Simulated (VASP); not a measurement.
# W (R3m) in VASP: notebook

W is run at these levels: r2SCAN; tasks: single point.

Program: VASP 6.6.1. These are calculated values, not measurements. Logs are shortened: lines on timing, memory, paths and dates and some standing lists are left out, and cuts for length are marked.

### Step 1. The cell of the first run

Symmetry: R3m, No. 160, trigonal system. The conventional cell has a = 5.742 Å, b = 5.742 Å, c = 14.064 Å, α = 90.00°, β = 90.00°, γ = 120.00°. Within 3.7 Å of W (site symmetry 3m) lie 12 W at 2.82 to 2.92 Å. W (site symmetry m) has 12 W at 2.82 to 2.92 Å within 3.7 Å. W (site symmetry m) has 12 W at 2.87 Å within 3.8 Å. W (site symmetry 3m) has 12 W at 2.87 Å within 3.8 Å.

### Step 2. Single point, r2SCAN (atom 1 (W) moved +0.060 Å along Cartesian [1 1 1])

POSCAR reads:

```
W
1.0
    0.0000000000      4.0600000000      4.0600000000
    4.0600000000      0.0000000000      4.0600000000
    4.0600000000      4.0600000000      0.0000000000
W
8
Direct
    0.0042661350      0.0042661350      0.0042661350
    0.0000000000      0.0000000000      0.5000000000
    0.0000000000      0.5000000000      0.0000000000
    0.0000000000      0.5000000000      0.5000000000
    0.5000000000      0.0000000000      0.0000000000
    0.5000000000      0.0000000000      0.5000000000
    0.5000000000      0.5000000000      0.0000000000
    0.5000000000      0.5000000000      0.5000000000
```

INCAR.step1 reads:

```
PREC = Accurate ; ENCUT = 520
ISMEAR = 0 ; SIGMA = 0.15
LREAL = F ; LASPH = T
NELM = 60 ; NBANDS = 66
GGA = PE ; ALGO = Normal
EDIFF = 1E-4 ; LWAVE = T
LCHARG = F ; KPAR = 2
```

INCAR.step2 reads:

```
PREC = Accurate ; ENCUT = 520
EDIFF = 1E-7 ; ISMEAR = 0
SIGMA = 0.15 ; LREAL = F
LASPH = T ; NELM = 60
ALGO = Normal ; ISIF = 2
LWAVE = F ; LCHARG = F
METAGGA = R2SCAN ; LMIXTAU = T
NBANDS = 66 ; ISTART = 1
KPAR = 2
```

KPOINTS reads:

```
Automatic mesh
0
Gamma
  10 10 10
```

Potentials or basis: VASP PAW PBE potentials, release 64 (W_sv).

The run is started by

```bash
$ cat potpaw_PBE.64/W_sv/POTCAR > POTCAR
$ cp INCAR.step1 INCAR
$ mpirun -np 2 vasp_std > vasp.out
$ cp INCAR.step2 INCAR
$ mpirun -np 2 vasp_std > vasp.out
```

OUTCAR:

```text
PREC = Accurate
   ENCUT = 520
   EDIFF = 1E-7
   ISMEAR = 0
   LREAL = F
   LASPH = T
   NELM = 60
   ISIF = 2
   METAGGA = R2SCAN
   ISTART = 1

 ion  position               nearest neighbor table
   1  0.004  0.004  0.004-   2 2.82   3 2.82   5 2.82   4 2.87   6 2.87   4 2.87   6 2.87   7 2.87
                             7 2.87   5 2.92   2 2.92   3 2.92
   2  0.000  0.000  0.500-   1 2.82   4 2.87   6 2.87   3 2.87   5 2.87   3 2.87   4 2.87   8 2.87
                             5 2.87   6 2.87   8 2.87   1 2.92
   3  0.000  0.500  0.000-   1 2.82   4 2.87   7 2.87   2 2.87   4 2.87   8 2.87   2 2.87   5 2.87
                             5 2.87   7 2.87   8 2.87   1 2.92
   4  0.000  0.500  0.500-   2 2.87   3 2.87   8 2.87   3 2.87   7 2.87   2 2.87   6 2.87   6 2.87
                             7 2.87   8 2.87   1 2.87   1 2.87
   5  0.500  0.000  0.000-   1 2.82   6 2.87   7 2.87   2 2.87   6 2.87   8 2.87   3 2.87   7 2.87
                             8 2.87   2 2.87   3 2.87   1 2.92
   6  0.500  0.000  0.500-   2 2.87   5 2.87   8 2.87   5 2.87   7 2.87   4 2.87   7 2.87   8 2.87
                             2 2.87   4 2.87   1 2.87   1 2.87
   7  0.500  0.500  0.000-   3 2.87   5 2.87   8 2.87   4 2.87   6 2.87   8 2.87   5 2.87   6 2.87
                             3 2.87   4 2.87   1 2.87   1 2.87
   8  0.500  0.500  0.500-   4 2.87   6 2.87   7 2.87   3 2.87   5 2.87   7 2.87   2 2.87   5 2.87
                             6 2.87   2 2.87   3 2.87   4 2.87

  LATTYP: Found a face centered cubic cell.
 ALAT       =     8.1200000000

  Lattice vectors:

 A1 = (   0.0000000000,   4.0600000000,   4.0600000000)
 A2 = (   4.0600000000,   0.0000000000,   4.0600000000)
 A3 = (   4.0600000000,   4.0600000000,   0.0000000000)

Analysis of symmetry for initial positions (statically):
=====================================================================
 Subroutine PRICEL returns:
 Original cell was already a primitive cell.

 Routine SETGRP: Setting up the symmetry group for a
 face centered cubic supercell.

 Subroutine GETGRP returns: Found  6 space group operations
 (whereof  6 operations were pure point group operations)
 out of a pool of 48 trial point group operations.

The static configuration has the point symmetry C_3v.

Analysis of symmetry for dynamics (positions and initial velocities):
=====================================================================
 Subroutine PRICEL returns:
 Original cell was already a primitive cell.

 Routine SETGRP: Setting up the symmetry group for a
 face centered cubic supercell.

[... 124 lines left out ...]
   POTIM  = 0.5000    time-step for ionic-motion
   TEBEG  =    0.0;   TEEND  =   0.0 temperature during run
   PSTRESS=    0.0 pullay stress
   NELECT =     112.0000    total number of electrons
   NUPDOWN=      -1.0000    fix difference up-down
   EMIN   =  10.00;   EMAX   =-10.00  energy-range for DOS
   EFERMI =   0.00;   METHOD = LEGACY
   ISMEAR =     0;   SIGMA  =   0.15  broadening in eV -4-tet -1-fermi 0-gaus
   EFERMI_NEDOS =   21; number of points for ismear=-14 and -15
   IALGO  =     38    algorithm
   IMIX   =      4    mixing-type and parameters
     AMIX     =   0.40;   BMIX     =  1.00
     AMIX_MAG =   1.60;   BMIX_MAG =  1.00
  volume/ion in A,a.u.               =      16.73       112.91
  Fermi-wavevector in a.u.,A,eV,Ry     =   1.542688  2.915258 32.380324  2.379887
  Thomas-Fermi vector in A             =   2.648457
   LORBIT       =      0    0 simple, 1 ext, 2 COOP (PROOUT), +10 PAW based schemes
   METAGGA = R2SCAN    functional components
   LHFCALC =     F    Hartree Fock is set to
   AEXX    =    0.0000 exact exchange contribution
   IVDW    =     0    specifies the selected vdW correction
   LEPSILON=     F    determine dielectric tensor
   LRPA    =     F    only Hartree local field effects (RPA)
 non-spin polarized calculation
 Gauss-broadening in eV      SIGMA  =   0.15
  energy-cutoff  :      520.00
  volume of cell :      133.85
 maximum number of plane-waves:      3647
 NGX is ok and might be reduce to    48

 number of electron     112.0000012 magnetization

 Free energy of the ion-electron system (eV)
  ---------------------------------------------------
  ext. energy  EPLUGINS =         0.00000000
  ---------------------------------------------------
  free energy    TOTEN  =      -406.30590281 eV

  energy without entropy =     -406.18499099  energy(sigma->0) =     -406.24544690

 E-fermi :  10.0828     XC(G=0): -14.6076

 val. band max:       10.0769483039   @ k =   0.4000   0.1000   0.0000
 cond. band min:      10.0889706216   @ k =   0.4000   0.2000   0.1000
 fundamental gap:      0.0120223176
 Fermi energy:        10.0828242985

 k-point     1 :       0.0000    0.0000    0.0000
  band No.  band energies     occupation
      1     -65.5785      2.00000
      2     -65.4685      2.00000
      3     -65.4684      2.00000
      4     -65.4684      2.00000
      5     -65.4665      2.00000
      6     -65.4322      2.00000
[... 1645 lines left out ...]
     65      12.3456      0.00000
     66      12.5523      0.00000

 [... further k-points ...]

------------------------ aborting loop because EDIFF is reached ----------------------------------------

  FORCE on cell =-STRESS in cart. coord.  units (eV):
  Direction    XX          YY          ZZ          XY          YZ          ZX
  --------------------------------------------------------------------------------------
  -------------------------------------------------------------------------------------
  Total       -6.4838714     -6.4838714     -6.4838714     -0.1260743     -0.1260743     -0.1260743
  in kB      -77.6134308    -77.6134308    -77.6134308     -1.5091380     -1.5091380     -1.5091380
  external PRESSURE =     -77.6134308 kB  Pullay stress =       0.0000000 kB

 VOLUME and BASIS-vectors are now :
 -----------------------------------------------------------------------------
  energy-cutoff  :      520.00
  volume of cell :      133.85
      direct lattice vectors                 reciprocal lattice vectors
     0.000000000  4.060000000  4.060000000    -0.123152709  0.123152709  0.123152709
     4.060000000  0.000000000  4.060000000     0.123152709 -0.123152709  0.123152709
     4.060000000  4.060000000  0.000000000     0.123152709  0.123152709 -0.123152709

 POSITION                                       TOTAL-FORCE (eV/Angst)
 -----------------------------------------------------------------------------------
      0.03464      0.03464      0.03464        -0.348330     -0.348330     -0.348330
      2.03000      2.03000      0.00000         0.317368      0.317368     -0.075040
      2.03000      0.00000      2.03000         0.317368     -0.075040      0.317368
      4.06000      2.03000      2.03000        -0.074378     -0.077018     -0.077018
      0.00000      2.03000      2.03000        -0.075040      0.317368      0.317368
      2.03000      4.06000      2.03000        -0.077018     -0.074378     -0.077018
      2.03000      2.03000      4.06000        -0.077018     -0.077018     -0.074378
      4.06000      4.06000      4.06000         0.017047      0.017047      0.017047
 -----------------------------------------------------------------------------------
    total drift:                               -0.000052     -0.000052     -0.000052

  FREE ENERGIE OF THE ION-ELECTRON SYSTEM (eV)
  ---------------------------------------------------
  free  energy   TOTEN  =      -406.3059028064 eV

  energy  without entropy=     -406.1849909857  energy(sigma->0) =     -406.24544690
```

OUTCAR.step1:

```text
PREC = Accurate
   ENCUT = 520
   ISMEAR = 0
   LREAL = F
[... 1909 lines left out ...]
      0.00000      2.03000      2.03000        -0.071475      0.307704      0.307704
      2.03000      4.06000      2.03000        -0.070353     -0.070909     -0.070353
      2.03000      2.03000      4.06000        -0.070353     -0.070353     -0.070909
      4.06000      4.06000      4.06000         0.013598      0.013598      0.013598
 -----------------------------------------------------------------------------------
    total drift:                               -0.000132     -0.000132     -0.000132

  FREE ENERGIE OF THE ION-ELECTRON SYSTEM (eV)
  ---------------------------------------------------
  free  energy   TOTEN  =       -99.7726553776 eV

  energy  without entropy=      -99.6446188511  energy(sigma->0) =      -99.70863711
```

Run time: 18 min. Hardware: 2 MPI ranks of Intel Xeon 6975P-C (Granite Rapids), shared host; peak memory 0.81 GiB.

Results:

```yaml
Free_energy: -406.3059 eV
Pressure: -7.8 GPa
Largest_force: 0.603 eV/Å
Band_gap_on_the_k_mesh: zero (bands 56 and 57 overlap by 0.77 eV)
```

Forces on the atoms (eV/Å):
```
W   -0.348 -0.348 -0.348
W    0.317  0.317 -0.075
W    0.317 -0.075  0.317
W   -0.074 -0.077 -0.077
W   -0.075  0.317  0.317
W   -0.077 -0.074 -0.077
W   -0.077 -0.077 -0.074
W    0.017  0.017  0.017
```

Caveat: the cell differs from its parent crystal (atom 1 (W) moved +0.060 Å along Cartesian [1 1 1]); the cell stands under tension; the PAW data sets were made with another functional, which shifts forces and pressure a little; spin-orbit coupling is left out, which moves the levels of the heavy elements.

### Step 3. Single point, r2SCAN (atom 1 (W) moved +0.080 Å along Cartesian [1 1 1])

POSCAR reads:

```
W
1.0
    4.0600000000     -4.0600000000      0.0000000000
    4.0600000000      0.0000000000      4.0600000000
    0.0000000000     -4.0600000000      4.0600000000
W
8
Direct
    0.4943118200      0.0170645400     -0.0056881800
    0.5000000000      0.0000000000      0.5000000000
    0.5000000000      0.5000000000      0.0000000000
    0.5000000000      0.5000000000      0.5000000000
    0.0000000000      0.0000000000      0.0000000000
    0.0000000000      0.0000000000      0.5000000000
    0.0000000000      0.5000000000      0.0000000000
    0.0000000000      0.5000000000      0.5000000000
```

INCAR.step1 reads:

```
ALGO = Normal
EDIFF = 1E-5
ENCUT = 550
GGA = PE
GGA_COMPAT = False
ISMEAR = 0
KPAR = 4
LASPH = True
LCHARG = False
LREAL = False
LWAVE = True
NBANDS = 66
NELM = 120
PREC = Accurate
SIGMA = 0.15
```

INCAR.step2 reads:

```
ALGO = Normal
EDIFF = 1E-6
ENCUT = 550
GGA_COMPAT = False
ISIF = 2
ISMEAR = 0
ISTART = 1
KPAR = 4
LASPH = True
LCHARG = False
LMIXTAU = True
LREAL = False
LWAVE = False
METAGGA = R2SCAN
NBANDS = 66
NELM = 120
PREC = Accurate
SIGMA = 0.15
```

KPOINTS reads:

```
k-points
0
Gamma
  10 10 10
```

Potentials or basis: VASP PAW PBE potentials, release 64 (W_sv).

The run is started by

```bash
$ cat potpaw_PBE.64/W_sv/POTCAR > POTCAR
$ cp INCAR.step1 INCAR
$ mpirun -np 4 vasp_std > vasp.out
$ cp INCAR.step2 INCAR
$ mpirun -np 4 vasp_std > vasp.out
```

Run time: 31 min. Hardware: 4 MPI ranks of Oxide Virtual Turin-like, shared host; peak memory 0.85 GiB.

It converged, with:

* Free energy: -406.2915 eV
* Pressure: -7.7 GPa
* Largest force: 0.790 eV/Å
* Band gap on the k mesh: zero (bands 56 and 57 overlap by 0.77 eV)

Forces on the atoms (eV/Å):
```
W   -0.456 -0.456 -0.456
W   -0.100 -0.103 -0.103
W    0.420 -0.102  0.420
W    0.420  0.420 -0.102
W   -0.103 -0.103 -0.100
W   -0.103 -0.100 -0.103
W   -0.102  0.420  0.420
W    0.023  0.023  0.023
```

Stress tensor (GPa, compression positive):
```
-7.70 -0.27 -0.27
-0.27 -7.70 -0.27
-0.27 -0.27 -7.70
```

Levels at points of the mesh, in eV from the Fermi level:
```csv
k point,band 54,band 55,band 56,band 57,band 58,band 59
"(0.00, 0.00, 0.00)",-0.56,0.39,0.39,0.39,0.40,2.69
"(0.50, 0.00, 0.00)",-0.99,-0.12,-0.10,-0.08,-0.05,1.46
"(0.00, 0.50, 0.00)",-0.96,-0.10,-0.10,-0.07,-0.07,1.38
"(0.50, 0.50, 0.00)",-1.78,-0.11,0.04,0.96,1.00,1.00
```

Caveat: the cell differs from its parent crystal (atom 1 (W) moved +0.080 Å along Cartesian [1 1 1]); the cell stands under tension; the PAW data sets were made with another functional, which shifts forces and pressure a little; spin-orbit coupling is left out, which moves the levels of the heavy elements.
